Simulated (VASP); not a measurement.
# W14Se27 (a cell with a defect) in VASP: a series of runs, part 2 of 2

VASP 6.6.1. Earlier steps stand in the parts before.

### Step 3. Single point, PBE+D3(BJ), collinear spin (atoms taken out, then relaxed in part)

File INCAR:

```
SYSTEM = W14Se27
PREC = Accurate
ENCUT = 520
EDIFF = 1E-6
ISMEAR = 0
SIGMA = 0.01
LREAL = Auto
LASPH = .True.
NELM = 150
ALGO = Normal
ISIF = 2
LWAVE = .False.
LCHARG = .False.
ISPIN = 2
MAGMOM = 1 1 0 0 0 1 0 0 0 0 0 0 0 0 0 0 0 0 0 0 0 0 0 0 0 0 0 0 0 0 0 0 0 0 0 0 0 0 0 0 0
LORBIT = 11
LMAXMIX = 4
GGA = PE
IVDW = 12
NBANDS = 209
NELECT = 357.0
LUSENCCL = .False.
```

File KPOINTS:

```
regular mesh
0
Gamma
  2 2 2
  0 0 0
```

File POSCAR:

```
W14Se27
1.0
    1.6395202770     -8.5191972597      0.0000000000
    6.5580811083      5.6794648397      0.0000000000
    0.0000000000      0.0000000000     12.7928245273
W Se
14 27
Direct
    0.8896579770      0.5126783653      0.2474839067
    0.4873216347      0.3769796116      0.2474839067
    0.0461814657      0.2393231638      0.2510102159
    0.7606768362      0.8068583020      0.2510102159
    0.3333333333      0.6666666667      0.2530620695
    0.6230203884      0.1103420230      0.2474839067
    0.1931416980      0.9538185343      0.2510102159
    0.6666666667      0.3333333333      0.7506565813
    0.2380791944      0.1902742789      0.7500551709
    0.8097257211      0.0478049156      0.7500551709
    0.5241794549      0.6187904638      0.7500672862
    0.0946110089      0.4758205451      0.7500672862
    0.3812095362      0.9053889911      0.7500672862
    0.9521950844      0.7619208056      0.7500551709
    0.2464280966      0.1938704126      0.3807348680
    0.8061295874      0.0525576840      0.3807348680
    0.5261607556      0.6098580909      0.3815648063
    0.0836973353      0.4738392444      0.3815648063
    0.3901419091      0.9163026647      0.3815648063
    0.9474423160      0.7535719034      0.3807348680
    0.9050369615      0.5241977483      0.8817605006
    0.4758022517      0.3808392133      0.8817605006
    0.0477921284      0.2380550703      0.8817170815
    0.7619449297      0.8097370581      0.8817170815
    0.3333333333      0.6666666667      0.8812954419
    0.6191607867      0.0949630385      0.8817605006
    0.1902629419      0.9522078716      0.8817170815
    0.6666666667      0.3333333333      0.1091772257
    0.2402303861      0.1930541227      0.1198073438
    0.8069458773      0.0471762634      0.1198073438
    0.5211081745      0.6153267616      0.1206134820
    0.0942185872      0.4788918255      0.1206134820
    0.3846732384      0.9057814128      0.1206134820
    0.9528237366      0.7597696139      0.1198073438
    0.9040835452      0.5234745177      0.6186577301
    0.4765254823      0.3806090275      0.6186577301
    0.0477959719      0.2381534004      0.6183437925
    0.7618465996      0.8096425715      0.6183437925
    0.3333333333      0.6666666667      0.6186843393
    0.6193909725      0.0959164548      0.6186577301
    0.1903574285      0.9522040281      0.6183437925
```

Potentials or basis: VASP PAW PBE potentials, release 64 (W_sv, Se).

The run is started by

```console
cat potpaw_PBE.64/W_sv/POTCAR potpaw_PBE.64/Se/POTCAR > POTCAR
mpirun -np 1 vasp_std > vasp.out
```

OUTCAR:

```text
SYSTEM = W14Se27
   PREC = Accurate
   ENCUT = 520
   EDIFF = 1E-6
   ISMEAR = 0
   LREAL = Auto
   LASPH = .True.
   NELM = 150
   ISIF = 2
   ISPIN = 2
   LORBIT = 11
   GGA = PE
   IVDW = 12
   NELECT = 357.0
 IVDW          = 12

 ion  position               nearest neighbor table
   1  0.890  0.513  0.247-  28 2.51  34 2.53  32 2.53  18 2.54  20 2.55   2 3.08   6 3.08   4 3.26
                             3 3.27   5 3.39   7 3.39
   2  0.487  0.377  0.247-  28 2.51  29 2.53  31 2.53  17 2.54  15 2.55   6 3.08   1 3.08   7 3.26
                             4 3.27   5 3.39   3 3.39
   3  0.046  0.239  0.251-  16 2.52  18 2.52  32 2.53  30 2.54  29 2.55  15 2.57   6 3.26   1 3.27
                             5 3.27   7 3.30   4 3.30   2 3.39
   4  0.761  0.807  0.251-  20 2.52  17 2.52  31 2.53  34 2.54  30 2.55  16 2.57   1 3.26   2 3.27
                             5 3.27   7 3.30   3 3.30   6 3.39
   5  0.333  0.667  0.253-  33 2.54  32 2.54  31 2.54  19 2.56  18 2.56  17 2.56   7 3.27   4 3.27
                             3 3.27   1 3.39   6 3.39   2 3.39
   6  0.623  0.110  0.247-  28 2.51  30 2.53  33 2.53  19 2.54  16 2.55   2 3.08   1 3.08   3 3.26
                             7 3.27   5 3.39   4 3.39
   7  0.193  0.954  0.251-  15 2.52  19 2.52  33 2.53  29 2.54  34 2.55  20 2.57   2 3.26   6 3.27
                             5 3.27   3 3.30   4 3.30   1 3.39
   8  0.667  0.333  0.751-  26 2.53  21 2.53  22 2.53  40 2.53  35 2.53  36 2.53  12 3.27  13 3.27
                            11 3.27  10 3.28  14 3.28   9 3.28
   9  0.238  0.190  0.750-  36 2.53  22 2.53  27 2.53  23 2.53  41 2.53  37 2.53  13 3.27  10 3.28
[... 36 lines left out ...]
  40  0.619  0.096  0.619-  13 2.53  10 2.53   8 2.53
  41  0.190  0.952  0.618-  13 2.53   9 2.53  14 2.53

  LATTYP: Found a hexagonal cell.
 ALAT       =     8.6755258451
 C/A-ratio  =     1.4745877951

  Lattice vectors:

 A1 = (   1.6395202770,  -8.5191972597,   0.0000000000)
 A2 = (   6.5580811083,   5.6794648397,   0.0000000000)
 A3 = (   0.0000000000,   0.0000000000,  12.7928245273)

Analysis of symmetry for initial positions (statically):
=====================================================================
 Subroutine PRICEL returns:
 Original cell was already a primitive cell.

 Routine SETGRP: Setting up the symmetry group for a
 hexagonal supercell.
[... 1029 lines left out ...]
      5     -68.1461      1.00000
      6     -68.1461      1.00000
[... 761 lines left out ...]
    189       8.0412      0.00000
    190       8.0443      0.00000
 [bands above 190 left out]

------------------------ aborting loop because EDIFF is reached ----------------------------------------

 Edisp (eV)  -19.03813

 E6    (eV) :   -10.5332

 E8    (eV) :    -8.5049

  FORCE on cell =-STRESS in cart. coord.  units (eV):
  Direction    XX          YY          ZZ          XY          YZ          ZX
  --------------------------------------------------------------------------------------
  -------------------------------------------------------------------------------------
  Total     -16.29424   -16.29424   -12.75275    -0.00000     0.00000     0.00000
  in kB     -31.30804   -31.30804   -24.50337    -0.00000     0.00000     0.00000
  external pressure =      -29.04 kB  Pullay stress =        0.00 kB

 VOLUME and BASIS-vectors are now :
 -----------------------------------------------------------------------------
  energy-cutoff  :      520.00
  volume of cell :      833.85
      direct lattice vectors                 reciprocal lattice vectors
     1.639520277 -8.519197260  0.000000000     0.087133502 -0.100613101  0.000000000
     6.558081108  5.679464840  0.000000000     0.130700253  0.025153275 -0.000000000
     0.000000000  0.000000000 12.792824527    -0.000000000  0.000000000  0.078168820

 POSITION                                       TOTAL-FORCE (eV/Angst)
 -----------------------------------------------------------------------------------
      4.82080     -4.66743      3.16602        -0.005082      0.002693      0.015530
      3.27124     -2.01055      3.16602         0.000209     -0.005748      0.015530
      1.64522      0.96580      3.21113        -0.011039      0.007124      0.005135
      6.53859     -1.89783      3.21113        -0.000650     -0.013122      0.005135
      4.91856      0.94658      3.23738        -0.000000     -0.000000      0.018921
      1.74509     -4.68095      3.16602         0.004873      0.003055      0.015530
[... 33 lines left out ...]
      1.64453     -4.73196      7.91438        -0.007377      0.001847     -0.044295
      6.55673      3.78632      7.91036         0.000970     -0.005744     -0.046880
 -----------------------------------------------------------------------------------
    total drift:                                0.000000     -0.000001     -0.029207

  FREE ENERGIE OF THE ION-ELECTRON SYSTEM (eV)
  ---------------------------------------------------
  free  energy   TOTEN  =      -320.7001223298 eV

  energy  without entropy=     -320.6987914480  energy(sigma->0) =     -320.69945689

 total charge

# of ion       s       p       d       tot
------------------------------------------
    1        2.319   6.258   3.314  11.891
    2        2.319   6.258   3.314  11.891
    3        2.309   6.275   3.358  11.942
    4        2.309   6.275   3.358  11.942
    5        2.303   6.264   3.354  11.921
    6        2.319   6.258   3.314  11.891
[... 33 lines left out ...]
   40        1.477   2.344   0.071   3.892
   41        1.476   2.342   0.071   3.890
--------------------------------------------------
tot         72.223 151.000  48.841 272.064

 magnetization (x)

# of ion       s       p       d       tot
------------------------------------------
    1        0.000   0.000   0.006   0.006
    2        0.000   0.000   0.006   0.006
    3        0.000   0.000   0.008   0.008
    4        0.000   0.000   0.008   0.008
    5        0.000   0.001   0.020   0.021
    6        0.000   0.000   0.006   0.006
[... 33 lines left out ...]
   40        0.000   0.001   0.000   0.001
   41        0.000   0.001   0.000   0.001
--------------------------------------------------
tot          0.003   0.025   0.124   0.153
```

OSZICAR:

```text
N       E                     dE             d eps       ncg     rms          rms(c)
DAV:   1     0.399803301109E+04    0.39980E+04   -0.18792E+05  3752   0.168E+03
DAV:   2     0.336164014228E+02   -0.39644E+04   -0.38611E+04  3864   0.458E+02
DAV:   3    -0.300714565210E+03   -0.33433E+03   -0.32673E+03  3987   0.122E+02
DAV:   4    -0.314494248161E+03   -0.13780E+02   -0.13644E+02  3936   0.233E+01
DAV:   5    -0.315067963563E+03   -0.57372E+00   -0.57173E+00  4616   0.413E+00    0.775E+01
DAV:   6    -0.304156058329E+03    0.10912E+02   -0.76948E+01  4200   0.191E+01    0.288E+01
DAV:   7    -0.302630788735E+03    0.15253E+01   -0.31430E+01  3837   0.970E+00    0.145E+01
DAV:   8    -0.301673929178E+03    0.95686E+00   -0.38901E+00  4072   0.459E+00    0.408E+00
DAV:   9    -0.301661277951E+03    0.12651E-01   -0.81913E-01  4255   0.178E+00    0.167E+00
DAV:  10    -0.301661238258E+03    0.39693E-04   -0.78325E-02  4160   0.808E-01    0.839E-01
DAV:  11    -0.301661909385E+03   -0.67113E-03   -0.39945E-02  4352   0.624E-01    0.266E-01
DAV:  12    -0.301661662771E+03    0.24661E-03   -0.68475E-03  4336   0.269E-01    0.164E-01
DAV:  13    -0.301661765398E+03   -0.10263E-03   -0.15995E-03  4208   0.111E-01    0.115E-01
DAV:  14    -0.301661940894E+03   -0.17550E-03   -0.38169E-04  4144   0.580E-02    0.617E-02
DAV:  15    -0.301661981712E+03   -0.40818E-04   -0.13067E-04  4208   0.423E-02    0.224E-02
DAV:  16    -0.301661990781E+03   -0.90694E-05   -0.26697E-05  4208   0.164E-02    0.115E-02
DAV:  17    -0.301661994423E+03   -0.36418E-05   -0.69498E-06  3888   0.617E-03    0.647E-03
DAV:  18    -0.301661995121E+03   -0.69780E-06   -0.32229E-06  3024   0.347E-03
   1 F= -.32070012E+03 E0= -.32069946E+03  d E =-.133088E-02  mag=     0.2082
```

stdout:

```text
Offloading initialized ...    1 GPUs detected
 POSCAR found type information on POSCAR W Se
 POSCAR found :  2 types and      41 ions
 scaLAPACK will be used selectively (only on CPU)
 LDA part: xc-table for (Slater+PW92), standard interpolation
 POSCAR, INCAR and KPOINTS ok, starting setup
 FFT: planning ... GRIDC
 FFT: planning ... GRID_SOFT
 FFT: planning ... GRID
 WAVECAR not read
 entering main loop
 the old and the new charge density differ
 old charge density:   358.00000 new  357.00000
    0.775E+01
```

Wall time 9.1 min (1 × NVIDIA H100 80GB with 1 thread of AMD EPYC 7R13 (Zen 3), shared host); peak memory 2.4 GiB.

What came out:

- Free energy: -320.7001 eV
- Largest force: 0.055 eV/Å
- Net moment: 0.21 μB per cell
- Site moments: W +0.01, +0.02 (each value once); Se +0.00 μB
- Valence electrons inside the program's atomic spheres: W 11.89, 11.94, 11.92, 11.96, 11.95 (each value once); Se 3.88, 3.89, 3.91 (each value once)
- Dispersion energy per atom: -0.464 eV

Forces on the atoms (eV/Å):
```
W   -0.005  0.003  0.016
W    0.000 -0.006  0.016
W   -0.011  0.007  0.005
W   -0.001 -0.013  0.005
W    0.000  0.000  0.019
W    0.005  0.003  0.016
W    0.012  0.006  0.005
W    0.000  0.000  0.002
W   -0.004  0.005  0.007
W   -0.002 -0.007  0.007
W    0.002 -0.013  0.007
W   -0.012  0.005  0.007
W    0.011  0.008  0.007
W    0.007  0.001  0.007
Se  -0.005 -0.009  0.042
Se   0.010  0.000  0.042
Se  -0.002  0.006  0.040
Se   0.006 -0.001  0.040
Se  -0.004 -0.005  0.040
Se  -0.005  0.009  0.042
Se   0.003 -0.006  0.038
Se   0.004  0.005  0.038
Se   0.007  0.002  0.038
Se  -0.005  0.006  0.038
Se   0.000  0.000  0.050
Se  -0.006  0.000  0.038
Se  -0.002 -0.007  0.038
Se   0.000  0.000 -0.055
Se   0.001 -0.005 -0.040
Se   0.003  0.004 -0.040
Se   0.000  0.003 -0.050
Se   0.002 -0.001 -0.050
Se  -0.002 -0.002 -0.050
Se  -0.005  0.001 -0.040
Se   0.002 -0.007 -0.044
Se   0.005  0.005 -0.044
Se   0.004  0.004 -0.047
Se  -0.005  0.002 -0.047
Se   0.000  0.000 -0.052
Se  -0.007  0.002 -0.044
Se   0.001 -0.006 -0.047
```

Levels at points of the mesh, in eV from the Fermi level:
Spin up:
| k point | band 174 | band 175 | band 176 | band 177 | band 178 | band 179 | band 180 | band 181 | band 182 | band 183 |
| --- | --- | --- | --- | --- | --- | --- | --- | --- | --- | --- |
| (0.00, 0.00, 0.00) | -0.49 | -0.44 | -0.43 | -0.43 | -0.08 | 0.46 | 1.42 | 1.42 | 1.68 | 1.68 |
| (0.50, 0.00, 0.00) | -0.37 | -0.30 | -0.27 | -0.20 | -0.05 | -0.01 | 1.22 | 1.41 | 1.80 | 1.84 |
| (0.00, 0.00, 0.50) | -0.50 | -0.43 | -0.43 | -0.34 | 0.27 | 0.34 | 1.45 | 1.45 | 1.86 | 2.02 |
| (0.50, 0.00, 0.50) | -0.33 | -0.30 | -0.20 | -0.13 | -0.12 | -0.11 | 1.22 | 1.44 | 2.02 | 2.08 |
Spin down:
| k point | band 176 | band 177 | band 178 | band 179 | band 180 | band 181 |
| --- | --- | --- | --- | --- | --- | --- |
| (0.00, 0.00, 0.00) | -0.42 | -0.42 | -0.08 | 0.47 | 1.43 | 1.43 |
| (0.50, 0.00, 0.00) | -0.26 | -0.19 | -0.04 | 0.00 | 1.23 | 1.42 |
| (0.00, 0.00, 0.50) | -0.42 | -0.33 | 0.28 | 0.34 | 1.45 | 1.45 |
| (0.50, 0.00, 0.50) | -0.19 | -0.12 | -0.11 | -0.10 | 1.22 | 1.44 |

Caveat: the k points lie up to 0.42 Å⁻¹ apart; the cell carries a net charge on a neutralising background, which shifts energy and pressure; the cell differs from its parent crystal (atoms taken out, then relaxed in part); the cell is charged against a uniform background, so pressure and absolute levels hang on convention; spin-orbit coupling is left out, which moves the levels of the heavy elements.
